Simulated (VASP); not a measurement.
A run of VASP 6.6.1:

The input INCAR:

```
SYSTEM = InCu3O3
PREC = Accurate ; ENCUT = 600
EDIFF = 1E-6 ; ISMEAR = 0
SIGMA = 0.15 ; LREAL = .FALSE.
LASPH = .TRUE. ; NELM = 150
ALGO = Normal ; ISIF = 3
LWAVE = .FALSE. ; LCHARG = .FALSE.
ISPIN = 2 ; MAGMOM = 0 1 1 1 0 0 0
LORBIT = 11 ; LMAXMIX = 4
GGA = PE ; IBRION = 2
NSW = 36 ; EDIFFG = -0.08
```

The input KPOINTS:

```
Automatic mesh
0
G
  4 4 2
  0 0 0
```

File POSCAR:

```
InCu3O3
1.0
    3.3000000000      0.0000000000      0.0000000000
   -1.6500000000      2.8578838300      0.0000000000
    0.0000000000      0.0000000000      9.6000000000
In Cu O
1 3 3
Direct
    0.0000000000      0.0000000000      0.0000000000
    0.3333333300      0.6666666700      0.3100000000
    0.3333333300      0.6666666700      0.6900000000
    0.0000000000      0.0000000000      0.5000000000
    0.3333333300      0.6666666700      0.1200000000
    0.3333333300      0.6666666700      0.5000000000
    0.3333333300      0.6666666700      0.8800000000
```

Potentials or basis: VASP PAW PBE potentials, release 64 (In_d, Cu, O).

The run is started by

```sh
$ cat potpaw_PBE.64/In_d/POTCAR potpaw_PBE.64/Cu/POTCAR potpaw_PBE.64/O/POTCAR > POTCAR
$ mpirun -np 1 vasp_std > vasp.out
```

Hardware: 1 thread of Intel(R) Xeon(R) Platinum 8488C (Sapphire Rapids), with other jobs on the host.

**Question.** How long does it take, and how much memory?

**Answer.** It took 6.5 min on 1 thread of Intel(R) Xeon(R) Platinum 8488C (Sapphire Rapids), on a shared host, peak memory 0.32 GiB. Counts: scf iterations 60, k points 8, ion steps 5.
